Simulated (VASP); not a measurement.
A run of VASP 6.6.1 is set up as follows.

The input INCAR:

```
SYSTEM = Mg8HO8
PREC     = Accurate       ! precision mode
ENCUT    = 520            ! plane-wave cutoff, eV
EDIFF    = 1E-7           ! SCF threshold, eV
ISMEAR   = 0              ! smearing method
SIGMA    = 0.05           ! smearing width, eV
LREAL    = Auto         
LASPH    = .True.         ! aspherical terms in the spheres
NELM     = 80             ! most SCF steps
ALGO     = Normal         ! electronic algorithm
ISIF     = 2              ! what is computed and relaxed
LWAVE    = .False.        ! write WAVECAR
LCHARG   = .False.        ! write CHGCAR
GGA      = PS             ! functional
NELECT   = 64.0         
NBANDS   = 46             ! bands
```

The input KPOINTS:

```
regular mesh
0
Gamma
  2 2 2
  0 0 0
```

POSCAR

```
Mg8HO8
1.0
    0.0000000000      4.4080000000      4.4080000000
    4.4080000000      0.0000000000      4.4080000000
    4.4080000000      4.4080000000      0.0000000000
Mg O H
8 8 1
Direct
   -0.0081286298      0.0170027223     -0.0181004991
    0.0124750454      0.0029559891      0.4738695554
    0.0001000454      0.5028480036     -0.0097860708
    0.0302776770      0.4929364791      0.4539582577
    0.4835736162      0.0031273820      0.0026228448
    0.4954826452      0.0089567831      0.4856781987
    0.4632636116      0.4937245917      0.0202323049
    0.5029896779      0.5051108212      0.4938204401
    0.2474536071      0.2497755218      0.2377321915
    0.2561860254      0.2541254537      0.7379078947
    0.2470518376      0.7515128176      0.2378812387
    0.2384412432      0.7626354356      0.7379380672
    0.7473097777      0.2539229809      0.2471428085
    0.7474167423      0.2992808530      0.7378595735
    0.7473349592      0.7625586434      0.2290014746
    0.7464230944      0.7526873866      0.7381567604
    0.7486996370      0.5893130672      0.7390122505
```

Potentials or basis: VASP PAW PBE potentials, release 64 (Mg, O, H).

Command:

```bash
$ cat potpaw_PBE.64/Mg/POTCAR potpaw_PBE.64/O/POTCAR potpaw_PBE.64/H/POTCAR > POTCAR
$ mpirun -np 1 vasp_std > vasp.out
```

**Question.** What does it give for the largest force?

**Answer.** 0.141 eV/Å.

Forces in eV/Å, atoms in the order of the input:
```
Mg   0.009  0.022 -0.020
Mg  -0.016 -0.024 -0.023
Mg   0.018  0.002 -0.013
Mg  -0.018 -0.011  0.005
Mg  -0.019 -0.003 -0.024
Mg  -0.029 -0.021 -0.015
Mg   0.005  0.013 -0.024
Mg  -0.014 -0.025  0.012
O   -0.020  0.006 -0.016
O    0.000 -0.009 -0.017
O   -0.020  0.003 -0.017
O   -0.003  0.009  0.003
O   -0.021 -0.010  0.003
O   -0.026  0.016 -0.026
O    0.003  0.013  0.005
O    0.088  0.018  0.109
H    0.063  0.000  0.058
```

Caveat: the k points lie up to 0.62 Å⁻¹ apart; the cell carries a net charge on a neutralising background, which shifts energy and pressure; the PAW data sets were made with another functional, which shifts forces and pressure a little.

Timing: the PBEsol single point behind this (17 atoms in its input) took 3.1 min (wall time) on one MPI rank of AMD EPYC 7R43 (Zen 3). The host was shared, so the time is rough.
